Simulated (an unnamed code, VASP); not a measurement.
# Pd4Pt: VASP beside the unnamed code

INCAR

```
PREC = Accurate
ENCUT = 600
EDIFF = 1E-6
ISMEAR = 0
SIGMA = 0.1
LREAL = F
LASPH = T
NELM = 60
ALGO = Fast
ISIF = 3
LWAVE = F
LCHARG = F
GGA = PE
IBRION = 2
NSW = 100
EDIFFG = -0.01
```

Contents of KPOINTS:

```
regular mesh
0
Gamma
  12 12 4
```

The input POSCAR:

```
Pd4Pt
1.0
    2.7547993022      0.0000000000      0.0000000000
   -1.3773996511      2.3857261780      0.0000000000
    0.0000000000      0.0000000000     11.8892435478
Pd Pt
4 1
Direct
    0.0000000000      0.0000000000      0.1087559870
    0.0000000000      0.0000000000      0.8912440130
    0.3333333333      0.6666666667      0.6955540426
    0.6666666667      0.3333333333      0.3044459574
    0.0000000000      0.0000000000      0.5000000000
```

Input for the unnamed code:

```yaml
crystal:
  lattice:
    - [2.7547993022, 0.0, 0.0]
    - [-1.3773996511, 2.385726178, 0.0]
    - [0.0, 0.0, 11.8892435478]
  atoms:
    - { symbol: Pd, position: [0.0, 0.0, 0.108755987] }
    - { symbol: Pd, position: [0.0, 0.0, 0.891244013] }
    - { symbol: Pd, position: [0.3333333333, 0.6666666667, 0.6955540426] }
    - { symbol: Pd, position: [0.6666666667, 0.3333333333, 0.3044459574] }
    - { symbol: Pt, position: [0.0, 0.0, 0.5] }
basis:
  ecutwfc: 420
kpoints:
  mp_grid: { grid: [12, 12, 4] }
hamiltonian:
  xc: pbe
scf:
  occupations: { method: gaussian, width: 0.1 }
output:
  forces: true
  stress: true
  eigenvalues: true
  write_density: true
  write_potential: true
  elf: true
  volumetric_format: npy
relax:
  adjacent_minimum: "off"
  f_tol: 0.01
  max_steps: 80
  cell: { stress_tol: 0.05 }
```

Alike in both runs: task relaxation of cell and atoms; functional PBE; k mesh 12 × 12 × 4; occupations gaussian, width 0.1 eV; no spin polarisation.

|  | VASP | unnamed code |
| --- | --- | --- |
| version | VASP 6.6.1 | unnamed code |
| potentials or method | VASP PAW PBE potentials, release 64 (Pd, Pt) | scalar-relativistic, plane waves, PAW |
| plane-wave cutoff (eV) | 600 | 420 |
| valence electrons in the cell | 50 | 90 |

The unnamed code gave:

```
gap on the k mesh at the Fermi level, each at its own relaxed structure (eV)  : none
relaxed volume (Å³/atom)                                                      : 15.68
relaxed length of the cell vector where the two differ most in proportion (Å) : 11.915
```

Question: Estimate VASP's values.

Answer: gap on the k mesh at the Fermi level, each at its own relaxed structure (eV): none; relaxed volume (Å³/atom): 15.65; relaxed length of the cell vector where the two differ most in proportion (Å): 11.903.

A gap of «none» marks a metal or a gap that the smearing closes. VASP's potentials hold 50 valence electrons a cell and the unnamed code's 90, so a difference there can come from the potentials and not from the codes.

Spin-orbit coupling is off throughout. Noted on VASP's run: too few bands were computed for a metal, which touches its energy and stress.

How long it took:

|  | VASP | unnamed code |
| --- | --- | --- |
| wall time | not given | 35 s |
| run on | 1 core | 1 thread |
| processor | AMD EPYC 9R14 (Zen 4) | Intel Xeon Platinum 8488C (Sapphire Rapids) |
| launch command | `mpirun -np 1 vasp_std > vasp.out` | `dft run input.yaml --threads 1 --pin off --max-ram 2560MiB --backend cpu --events-out ev --progress --plain --runs-dir out` |

Each time is that of a single run on a host shared with other jobs, which can slow it. The unnamed code's time covers its whole relaxation, of 4 steps. The unnamed code was a development build. These times show the scale of the cost.
